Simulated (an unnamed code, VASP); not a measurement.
Two plane-wave programs on Ta

```
CELL_PARAMETERS angstrom
-1.65229 1.61924 1.65229
1.65229 -1.61924 1.65229
1.65229 1.61924 -1.65229
ATOMIC_POSITIONS crystal
Ta 0.00000 0.00000 0.00000
```

Change from the starting cell: strain -0.0200 x Voigt [0, 1, 0, 0, 0, 0], atoms carried along.

Alike in both runs: task single point; functional r2SCAN; k mesh 26 × 26 × 26; occupations gaussian, width 0.15 eV; no spin polarisation.

|  | VASP | unnamed code |
| --- | --- | --- |
| version | VASP 6.6.1 | unnamed code |
| potentials or method | VASP PAW PBE potentials, release 64 (Ta_pv) | scalar-relativistic, plane waves, PAW |
| plane-wave cutoff (eV) | 520 | 500 |
| valence electrons in the cell | 11 | 13 |

```tsv
	VASP	unnamed code	unnamed code less VASP
gap on the k mesh at the Fermi level (eV)	none	none	-
pressure (GPa)	5.2	4.5	-0.72
traceless stress, the component that is largest in VASP (GPa)	1.66	1.66	+0.009
```

VASP's potentials were made for PBE, not for r2SCAN. A gap of «none» marks a metal or a gap that the smearing closes. VASP's potentials hold 11 valence electrons a cell and the unnamed code's 13, so a difference there can come from the potentials and not from the codes.

Spin-orbit coupling is off throughout.

Run times:

- unnamed code: 18 s of wall time on 1 thread of an Intel Xeon Platinum 8488C (Sapphire Rapids), started by `dft run input.yaml --threads 1 --pin off --max-ram 2560MiB --backend cpu --events-out ev --progress --plain --runs-dir out`.

Each run was timed once on a shared host, so it is rough. A run may also have computed things that aren't shown. The unnamed code was a development build.
